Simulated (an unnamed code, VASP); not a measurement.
One calculation of O, two programs

```xyz
4
Lattice="2.5098 0.0000 0.0000 -1.2549 2.1735 0.0000 0.0000 0.0000 6.5750" Properties=species:S:1:pos:R:3 pbc="T T T"
O     0.0000    1.4490    1.0586
O     1.2549    0.7245    4.3461
O     0.0000    1.4490    2.2289
O     1.2549    0.7245    5.5164
```

Change from the starting cell: equal xx and yy strain of -2 %.

Alike in both runs: task single point; functional PBEsol; k mesh 13 × 13 × 5; occupations fermi-dirac, width 0.03 eV; no spin polarisation.

|  | VASP | unnamed code |
| --- | --- | --- |
| version | VASP 6.6.1 | unnamed code |
| potentials or method | VASP PAW PBE potentials, release 64 (O), cutoff 520 eV | all-electron LAPW, scalar-relativistic |

|  | VASP | unnamed code | unnamed code less VASP |
| --- | --- | --- | --- |
| pressure (GPa) | 19.5 | 13.6 | -5.89 |
| traceless stress, the component that is largest in VASP (GPa) | 45.47 | 32.71 | -12.768 |
| rms of the force components (eV/Å) | 2.627 | 1.553 | -1.0737 |

VASP's potentials were made for PBE, not for PBEsol. Atom by atom the forces differ by 1.074 eV/Å (rms over components). The unnamed code ran all-electron here, and VASP with PAW potentials.

Noted on VASP's run: the standard files for N, O and F lose accuracy on very short bonds; spin is off for a triplet molecule.

Run times:

- unnamed code: 21 s of wall time on 1 thread of an AMD EPYC 9R45 (Zen 5), started by `dft run input.yaml --threads 1 --pin off --max-ram 4096MiB --backend cpu --events-out ev --progress --plain --runs-dir out`.

Each time is that of a single run on a shared host, so it is rough. A time includes anything else that the run computed. The unnamed code was a development build. These times show the scale of the cost.
